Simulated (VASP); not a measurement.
Here is a VASP 6.6.1 calculation.

The input POSCAR:

```
CaF2
1.0
    0.0000000000      2.7310000000      2.7310000000
    2.7310000000      0.0000000000      2.7310000000
    2.7310000000      2.7310000000      0.0000000000
Ca F
1 2
Direct
    0.0000000000      0.0000000000      0.0000000000
    0.7500000000      0.7500000000      0.7500000000
    0.2500000000      0.2500000000      0.2500000000
```

File INCAR.step1:

```
SYSTEM = CaF2
PREC = Accurate
ENCUT = 660
ISMEAR = 0
SIGMA = 0.01
LREAL = .False.
LASPH = .True.
NELM = 120
NBANDS = 19
GGA = PE
ALGO = Normal
EDIFF = 1E-5
LWAVE = .True.
LCHARG = .False.
GGA_COMPAT = .False.
```

Contents of INCAR.step2:

```
SYSTEM = CaF2
PREC = Accurate
ENCUT = 660
EDIFF = 1E-6
ISMEAR = 0
SIGMA = 0.01
LREAL = .False.
LASPH = .True.
NELM = 120
ALGO = Normal
ISIF = 2
LWAVE = .False.
LCHARG = .False.
METAGGA = R2SCAN
LMIXTAU = .True.
NBANDS = 19
ISTART = 1
GGA_COMPAT = .False.
```

File KPOINTS:

```
Automatic mesh
0
Gamma
  8 8 8
  0 0 0
```

Potentials or basis: VASP PAW PBE potentials, release 64 (Ca_sv, F).

The run is started by

```sh
$ cat potpaw_PBE.64/Ca_sv/POTCAR potpaw_PBE.64/F/POTCAR > POTCAR
$ cp INCAR.step1 INCAR
$ mpirun -np 1 vasp_std > vasp.out
$ cp INCAR.step2 INCAR
$ mpirun -np 1 vasp_std > vasp.out
```

Task: What does it give for the band gap on the k mesh?

Result: 7.95 eV (least direct gap 8.21 eV).

Task: Predict the pressure.

Result: -0.7 GPa.

Caveat: the PAW data sets were made with another functional, which shifts forces and pressure a little. A k mesh can miss the band edges.

Time and hardware: the r2SCAN single point behind this (3 atoms in its input) took 42 s (wall time) on one MPI rank of Intel Xeon 6975P-C (Granite Rapids). The host was shared with other jobs.
